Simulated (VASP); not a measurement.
# InMo17S35 (a cell with a defect) in VASP: single point with PBE

Aim: the single point of InMo17S35 (a cell with a defect) with PBE.

Program: VASP 6.6.1. These are calculated values, not measurements. Logs are shortened: lines on timing, memory, paths and dates and some standing lists are left out, and cuts for length are marked.

## 1. The cell of the first run

The cell holds a defect, 53 atoms: a = 9.367 Å, b = 9.367 Å, c = 12.083 Å, α = 90.00°, β = 90.00°, γ = 120.00°.

## 2. Single point, PBE

INCAR reads:

```
PREC     = Accurate       # precision mode
ENCUT    = 400            # plane-wave cutoff, eV
EDIFF    = 1E-6           # SCF threshold, eV
ISMEAR   = -1             # smearing method
SIGMA    = 0.01           # smearing width, eV
LREAL    = Auto         
LASPH    = T              # aspherical terms in the spheres
NELM     = 120            # most SCF steps
ALGO     = Normal         # electronic algorithm
ISIF     = 2              # what is computed and relaxed
LWAVE    = F              # write WAVECAR
LCHARG   = F              # write CHGCAR
GGA      = PE             # functional
NBANDS   = 262            # bands
NELECT   = 460.0        
GGA_COMPAT= F
```

KPOINTS reads:

```
Automatic mesh
0
Gamma
  1 1 1
```

POSCAR reads:

```
InMo17S35
1.0
    9.3669868000      0.0000000800      0.0000000000
   -4.6834934700      8.1120484800      0.0000000000
    0.0000000000      0.0000000000     12.0827026900
Mo S In
17 35 1
Direct
    0.2215938015      0.1105380453      0.2523890621
    0.0853580168      0.1731454141      0.7517210539
    0.2227637122      0.4443114450      0.2523820273
    0.0854466402      0.5780873974      0.7517411653
    0.2215955361      0.7769137472      0.2523876552
    0.1009650402      0.8834476285      0.7524926528
    0.5562655594      0.1110575162      0.2524230777
    0.4422922969      0.2120496406      0.7523377206
    0.5554208789      0.4437557251      0.2523509084
    0.5554154035      0.7775238241      0.2523522326
    0.4422027313      0.8961780717      0.7523478176
    0.8893742371      0.1104544593      0.2523836825
    0.7860459373      0.2259727542      0.7521827056
    0.8893747701      0.4447696458      0.2523826894
    0.7772291075      0.5381448285      0.7523019670
    0.8887765169      0.7773161051      0.2523584398
    0.7772222920      0.9049710386      0.7522994841
    0.2249703784      0.1044132051      0.6192976184
    0.1118736105      0.2223410025      0.3818162309
    0.2245823392      0.1043498426      0.8848508711
    0.1118893205      0.2223412490      0.1229507204
    0.1118640955      0.5553898010      0.3818140790
    0.2151265188      0.4404411526      0.7526853249
    0.1118784389      0.5554031145      0.1229517963
    0.2248839418      0.7864336607      0.6193151642
    0.1100378359      0.8879390956      0.3814872482
    0.2244932592      0.7861284357      0.8848547609
    0.1100893897      0.8879668322      0.1232503222
    0.5616698842      0.1138014593      0.6215197206
    0.4441250707      0.2216581877      0.3810383420
    0.5619326040      0.1139479081      0.8830451492
    0.4440842562      0.2215357772      0.1237691631
    0.5588331467      0.4258579031      0.6153500745
    0.4441985273      0.5550292230      0.3818354319
    0.5599379450      0.4252078823      0.8902932792
    0.4441584122      0.5550104854      0.1228727577
    0.5586443941      0.7987852848      0.6153878971
    0.4441180237      0.8883259244      0.3810431423
    0.5597626893      0.8005440267      0.8902639812
    0.4440837071      0.8884088874      0.1237641146
    0.8913036469      0.1181309420      0.6131399729
    0.7787528201      0.2223008087      0.3806679779
    0.8924235051      0.1190643684      0.8909615900
    0.7787214185      0.2222830574      0.1240856486
    0.8913754078      0.4390497588      0.6131586773
    0.7777441154      0.5549577211      0.3813873533
    0.8924767490      0.4392214787      0.8909618383
    0.7777996449      0.5549547625      0.1233556795
    0.8724161098      0.7691289007      0.6272720760
    0.7777345126      0.8886347210      0.3813875189
    0.8727315561      0.7692879235      0.8778638581
    0.7777853055      0.8886925362      0.1233568381
    0.5009857098      0.5834255024      0.7537589258
```

Potentials or basis: VASP PAW PBE potentials, release 64 (Mo_sv, S, In_d).

Run with:

```bash
$ cat potpaw_PBE.64/Mo_sv/POTCAR potpaw_PBE.64/S/POTCAR potpaw_PBE.64/In_d/POTCAR > POTCAR
$ mpirun -np 1 vasp_gam > vasp.out
```

OUTCAR:

```text
PREC = Accurate
   ENCUT = 400
   EDIFF = 1E-6
   ISMEAR = -1
   LREAL = Auto
   LASPH = T
   NELM = 120
   ISIF = 2
   GGA = PE
   NELECT = 460.0

 ion  position               nearest neighbor table
   1  0.222  0.111  0.252-  32 2.38  21 2.38  19 2.38  30 2.38  26 2.39  28 2.39  12 3.11  16 3.12
                             3 3.12   9 3.12   5 3.13   7 3.13
   2  0.085  0.173  0.752-  23 2.17  41 2.33  43 2.33  18 2.35  20 2.35  17 2.72   6 2.79  13 3.08
                             8 3.18
   3  0.223  0.444  0.252-  34 2.38  36 2.38  21 2.38  19 2.38  24 2.38  22 2.39  10 3.12   9 3.12
                             5 3.12   1 3.12  14 3.12  12 3.13
   4  0.085  0.578  0.752-  23 2.17  45 2.33  47 2.33  25 2.35  27 2.35  15 2.72   6 2.79  13 3.08
                            11 3.18
   5  0.222  0.777  0.252-  40 2.38  24 2.38  22 2.38  38 2.38  26 2.39  28 2.39  14 3.11  16 3.12
                             3 3.12  10 3.12   1 3.13   7 3.13
   6  0.101  0.883  0.752-  51 2.39  49 2.39  27 2.40  20 2.40  25 2.41  18 2.41   2 2.79   4 2.79
                            17 3.14  15 3.14  11 3.14   8 3.14
   7  0.556  0.111  0.252-  42 2.38  44 2.38  40 2.38  32 2.38  38 2.38  30 2.38  10 3.12   9 3.12
                            12 3.12  14 3.12   5 3.13   1 3.13
   8  0.442  0.212  0.752-  31 2.37  29 2.37  20 2.38  18 2.39  33 2.40  35 2.40  11 2.96  15 3.10
                             6 3.14  13 3.16   2 3.18  53 3.24
   9  0.555  0.444  0.252-  32 2.38  30 2.38  46 2.38  48 2.38  34 2.39  36 2.39   3 3.12   7 3.12
[... 46 lines left out ...]
  47  0.892  0.439  0.891-   4 2.33  13 2.41  15 2.41
  48  0.778  0.555  0.123-  14 2.38  16 2.38   9 2.38
  49  0.872  0.769  0.627-   6 2.39  15 2.41  17 2.41  53 3.38
  50  0.778  0.889  0.381-  12 2.38  10 2.38  16 2.38
  51  0.873  0.769  0.878-   6 2.39  15 2.42  17 2.42  53 3.37
  52  0.778  0.889  0.123-  12 2.38  10 2.38  16 2.38
  53  0.501  0.583  0.754-  23 2.32  39 2.46  35 2.46  37 2.46  33 2.46  15 2.82  17 2.82   8 3.24
                            11 3.24  51 3.37  49 3.38

  LATTYP: Found a hexagonal cell.
 ALAT       =     9.3669868000
 C/A-ratio  =     1.2899241718

  Lattice vectors:

 A1 = (   9.3669868000,   0.0000000800,   0.0000000000)
 A2 = (  -4.6834934700,   8.1120484800,   0.0000000000)
 A3 = (   0.0000000000,   0.0000000000,  12.0827026900)

Analysis of symmetry for initial positions (statically):
=====================================================================
 Subroutine PRICEL returns:
 Original cell was already a primitive cell.

 Routine SETGRP: Setting up the symmetry group for a
 hexagonal supercell.

 Subroutine GETGRP returns: Found  1 space group operations
 (whereof  1 operations were pure point group operations)
 out of a pool of 24 trial point group operations.

The static configuration has the point symmetry C_1 .

Analysis of symmetry for dynamics (positions and initial velocities):
=====================================================================
 Subroutine PRICEL returns:
 Original cell was already a primitive cell.

 Routine SETGRP: Setting up the symmetry group for a
 hexagonal supercell.

 Subroutine GETGRP returns: Found  1 space group operations
 (whereof  1 operations were pure point group operations)
 out of a pool of 24 trial point group operations.

The dynamic configuration has the point symmetry C_1 .

 Subroutine INISYM returns: Found  1 space group operations
 (whereof  1 operations are pure point group operations),
 and found     1 'primitive' translations

----------------------------------------------------------------------------------------

                                     Primitive cell

  volume of cell :     918.1096

  direct lattice vectors                    reciprocal lattice vectors
     9.366986800  0.000000080  0.000000000     0.106757917  0.061636713  0.000000000
    -4.683493470  8.112048480  0.000000000    -0.000000001  0.123273424  0.000000000
     0.000000000  0.000000000 12.082702690     0.000000000  0.000000000  0.082762940

  length of vectors
     9.366986800  9.366986795 12.082702690     0.123273424  0.123273424  0.082762940

  position of ions in fractional coordinates (direct lattice)
     0.221593801  0.110538045  0.252389062
[... 112 lines left out ...]

Automatic generation of k-mesh.
 Grid dimensions read from file:
 generate k-points for:    1    1    1

 Generating k-lattice:

  Cartesian coordinates                     Fractional coordinates (reciprocal lattice)
     0.106757917  0.061636713  0.000000000     1.000000000  0.000000000  0.000000000
    -0.000000001  0.123273424  0.000000000     0.000000000  1.000000000  0.000000000
     0.000000000  0.000000000  0.082762940     0.000000000  0.000000000  1.000000000

  Length of vectors
     0.123273424  0.123273424  0.082762940

  Shift w.r.t. Gamma in fractional coordinates (k-lattice)
     0.000000000  0.000000000  0.000000000

 Subroutine IBZKPT returns following result:
 ===========================================

 Found      1 irreducible k-points:

 Following reciprocal coordinates:
            Coordinates               Weight
  0.000000  0.000000  0.000000      1.000000
   k-points           NKPTS =      1   k-points in BZ     NKDIM =      1   number of bands    NBANDS=    262
   number of dos      NEDOS =    301   number of ions     NIONS =     53
   total plane-waves  NPLWV = 327680
   dimension x,y,z NGX =    64 NGY =   64 NGZ =   80
   dimension x,y,z NGXF=   128 NGYF=  128 NGZF=  160
   ions per type =              17  35   1
   NGX,Y,Z   is equivalent  to a cutoff of  11.36, 11.36, 11.01 a.u.
   NGXF,Y,Z  is equivalent  to a cutoff of  22.72, 22.72, 22.01 a.u.
 SYSTEM =  unknown system
   PREC   = accura    normal or accurate (medium, high low for compatibility)
   ISTART =      0    job   : 0-new  1-cont  2-samecut
   ICHARG =      2    charge: 1-file 2-atom 10-const
   ISPIN  =      1    spin polarized calculation?
   LNONCOLLINEAR =      F non collinear calculations
   LSORBIT =      F    spin-orbit coupling
   LASPH  =      T    aspherical Exc in radial PAW
   ENCUT  =  400.0 eV  29.40 Ry    5.42 a.u.  15.28 15.28 19.70*2*pi/ulx,y,z
   NELM   =    120;   NELMIN=  2; NELMDL= -5     # of ELM steps
   EDIFF  = 0.1E-05   stopping-criterion for ELM
   LREAL  =      T    real-space projection
   EDIFFG = 0.1E-04   stopping-criterion for IOM
   NSW    =      0    number of steps for IOM
   IBRION =     -1    ionic relax: 0-MD 1-quasi-New 2-CG
   NFREE  =      0    steps in history (QN), initial steepest desc. (CG)
   ISIF   =      2    stress and relaxation
   ISYM   =      2    0-nonsym 1-usesym 2-fastsym
   POTIM  = 0.5000    time-step for ionic-motion
   TEBEG  =    0.0;   TEEND  =   0.0 temperature during run
   PSTRESS=    0.0 pullay stress
   NELECT =     460.0000    total number of electrons
   NUPDOWN=      -1.0000    fix difference up-down
   EMIN   =  10.00;   EMAX   =-10.00  energy-range for DOS
   EFERMI =   0.00;   METHOD = LEGACY
   ISMEAR =    -1;   SIGMA  =   0.01  broadening in eV -4-tet -1-fermi 0-gaus
   EFERMI_NEDOS =   21; number of points for ismear=-14 and -15
   IALGO  =     38    algorithm
   IMIX   =      4    mixing-type and parameters
     AMIX     =   0.40;   BMIX     =  1.00
     AMIX_MAG =   1.60;   BMIX_MAG =  1.00
  volume/ion in A,a.u.               =      17.32       116.90
  Fermi-wavevector in a.u.,A,eV,Ry     =   1.300257  2.457130 23.002945  1.690669
  Thomas-Fermi vector in A             =   2.431468
   LORBIT       =      0    0 simple, 1 ext, 2 COOP (PROOUT), +10 PAW based schemes
   GGA     = PE    functional components
   LHFCALC =     F    Hartree Fock is set to
   AEXX    =    0.0000 exact exchange contribution
   IVDW    =     0    specifies the selected vdW correction
   LEPSILON=     F    determine dielectric tensor
   LRPA    =     F    only Hartree local field effects (RPA)
 non-spin polarized calculation
  energy-cutoff  :      400.00
  volume of cell :      918.11
 maximum number of plane-waves:      8324
 NGX is ok and might be reduce to    64
   NGX = 31   NGY = 31   NGZ = 39

 number of electron     459.9999968 magnetization

 Free energy of the ion-electron system (eV)
  ---------------------------------------------------
  ext. energy  EPLUGINS =         0.00000000
  ---------------------------------------------------
  free energy    TOTEN  =      -377.16844988 eV

  energy without entropy =     -377.16631790  energy(sigma->0) =     -377.16738389

 E-fermi :   7.7774     XC(G=0): -10.9448

 val. band max:        7.7301337596   @ k =   0.0000   0.0000   0.0000
 cond. band min:       7.8242195304   @ k =   0.0000   0.0000   0.0000
 fundamental gap:      0.0940857708
 Fermi energy:         7.7774431108

 k-point     1 :       0.0000    0.0000    0.0000
  band No.  band energies     occupation
      1     -53.5578      2.00000
      2     -53.5384      2.00000
      3     -53.5172      2.00000
      4     -53.4627      2.00000
      5     -53.4570      2.00000
      6     -53.4514      2.00000
[... 234 lines left out ...]
    241       9.3860      0.00000
    242       9.4418      0.00000
 [bands above 242 left out]

------------------------ aborting loop because EDIFF is reached ----------------------------------------

  FORCE on cell =-STRESS in cart. coord.  units (eV):
  Direction    XX          YY          ZZ          XY          YZ          ZX
  --------------------------------------------------------------------------------------
  -------------------------------------------------------------------------------------
  Total       49.0674490     61.4258369     18.5244975    -10.6941024      0.0245937      0.0465375
  in kB       85.6267627    107.1931732     32.3267825    -18.6620945      0.0429181      0.0812119
  external PRESSURE =      75.0489061 kB  Pullay stress =       0.0000000 kB

 VOLUME and BASIS-vectors are now :
 -----------------------------------------------------------------------------
  energy-cutoff  :      400.00
  volume of cell :      918.11
      direct lattice vectors                 reciprocal lattice vectors
     9.366986800  0.000000080  0.000000000     0.106757917  0.061636713  0.000000000
    -4.683493470  8.112048480  0.000000000    -0.000000001  0.123273424  0.000000000
     0.000000000  0.000000000 12.082702690     0.000000000  0.000000000  0.082762940

 POSITION                                       TOTAL-FORCE (eV/Angst)
 -----------------------------------------------------------------------------------
      1.55796      0.89669      3.04954        -0.000527     -0.000907     -0.000698
     -0.01138      1.40456      9.08282         0.001019      0.009141     -0.007515
      0.00570      3.60428      3.04946         0.004864      0.002524     -0.000238
     -1.90709      4.68947      9.08307         0.009045     -0.005095     -0.007625
     -1.56299      6.30236      3.04953        -0.001278     -0.000429     -0.000584
     -3.19188      7.16657      9.09215        -0.013963     -0.010410      0.015500
[... 45 lines left out ...]
      3.12332      7.20912      1.49048         0.000620      0.000924      0.011333
      1.96026      4.73278      9.10745        -0.022969     -0.014192      0.008400
 -----------------------------------------------------------------------------------
    total drift:                               -0.000012     -0.003622     -0.003143

  FREE ENERGIE OF THE ION-ELECTRON SYSTEM (eV)
  ---------------------------------------------------
  free  energy   TOTEN  =      -377.1684498830 eV

  energy  without entropy=     -377.1663178973  energy(sigma->0) =     -377.16738389
```

Wall time 17 min (1 thread of Intel Xeon 8259CL, shared host); peak memory 0.71 GiB.

Results:

- Free energy: -377.1684 eV
- Largest force: 0.028 eV/Å

Forces in eV/Å, atoms in the order of the input:
```
Mo  -0.001 -0.001 -0.001
Mo   0.001  0.009 -0.008
Mo   0.005  0.003  0.000
Mo   0.009 -0.005 -0.008
Mo  -0.001  0.000 -0.001
Mo  -0.014 -0.010  0.015
Mo  -0.001  0.000  0.001
Mo  -0.009 -0.014 -0.002
Mo  -0.001  0.001 -0.001
Mo   0.000 -0.002 -0.001
Mo  -0.011 -0.004 -0.003
Mo   0.001 -0.004  0.000
Mo   0.000 -0.005  0.001
Mo  -0.004  0.002  0.000
Mo   0.011  0.008 -0.008
Mo   0.004  0.002 -0.001
Mo   0.004  0.000 -0.008
S    0.001  0.016  0.007
S    0.000  0.003 -0.010
S   -0.002  0.007 -0.011
S    0.000  0.002  0.011
S    0.003 -0.001 -0.010
S    0.002  0.007  0.005
S    0.004 -0.001  0.011
S    0.013 -0.005  0.005
S   -0.002  0.000 -0.012
S    0.005 -0.004 -0.010
S   -0.002  0.001  0.012
S    0.000 -0.001  0.017
S    0.000 -0.001 -0.012
S   -0.002 -0.003 -0.017
S   -0.001  0.000  0.011
S    0.001  0.010  0.015
S   -0.002 -0.001 -0.011
S    0.010  0.003 -0.009
S   -0.002 -0.001  0.011
S    0.014 -0.001  0.016
S   -0.001  0.001 -0.012
S    0.012  0.009 -0.010
S   -0.001 -0.001  0.012
S   -0.009  0.006  0.008
S    0.000  0.000 -0.014
S   -0.007  0.015 -0.009
S    0.001  0.000  0.014
S    0.000 -0.010  0.010
S    0.000  0.000 -0.012
S    0.008 -0.012 -0.011
S    0.000  0.000  0.012
S   -0.011 -0.004  0.008
S    0.001  0.000 -0.011
S   -0.004  0.000  0.000
S    0.001  0.001  0.011
In  -0.023 -0.014  0.008
```

Caveat: the k points lie up to 0.77 Å⁻¹ apart; the cell carries a net charge on a neutralising background, which shifts energy and pressure; the cell is charged against a uniform background, so pressure and absolute levels hang on convention; spin-orbit coupling is left out, which moves the levels of the heavy elements.
